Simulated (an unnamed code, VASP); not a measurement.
**Mg3CdSe4: VASP beside the unnamed code**

```
CELL_PARAMETERS angstrom
4.28406 0.00000 0.00000
0.00000 4.28406 0.00000
0.00000 0.00000 12.03726
ATOMIC_POSITIONS crystal
Mg 0.00000 0.00000 0.75461
Mg 0.50000 0.50000 0.00000
Mg 0.00000 0.00000 0.24539
Cd 0.50000 0.50000 0.50000
Se 0.50000 0.00000 0.12270
Se 0.00000 0.50000 0.36708
Se 0.50000 0.00000 0.63292
Se 0.00000 0.50000 0.87730
```

Alike in both runs: functional PBE; k mesh 6 × 6 × 4; occupations gaussian, width 0.02 eV; no spin polarisation.

The unnamed code relaxed the structure, and its values are those at the end. VASP's run is a single point on that final structure, the one shown.

|  | VASP | unnamed code |
| --- | --- | --- |
| version | VASP 6.6.1 | unnamed code |
| potentials or method | VASP PAW PBE potentials, release 64 (Mg, Cd, Se) | scalar-relativistic, plane waves, PAW |
| plane-wave cutoff (eV) | 520 | 420 |
| valence electrons in the cell | 42 | 114 |

```csv
,VASP,unnamed code,unnamed code less VASP
gap on the k mesh at the Fermi level (eV),1.86,1.87,+0.004
least direct gap on the mesh (eV),1.86,1.87,+0.004
pressure (GPa),0.0,0.0,-0.03
rms of the force components (eV/Å),0.011,0.001,-0.0101
```

The functional is the same, so the differences come from potentials, cutoffs and numerics. VASP's potentials hold 42 valence electrons a cell and the unnamed code's 114, so a difference there can come from the potentials and not from the codes.

Time and hardware:

- unnamed code: 85 s of wall time on 1 thread of an Intel Xeon 6975P-C (Granite Rapids), started by `dft run input.yaml --threads 1 --pin off --max-ram 2560MiB --backend cpu --events-out ev --progress --plain --runs-dir out`.

Each run was timed once on a host shared with other jobs, which can slow it. The unnamed code's time covers its whole relaxation, of 4 steps. The unnamed code was a development build.
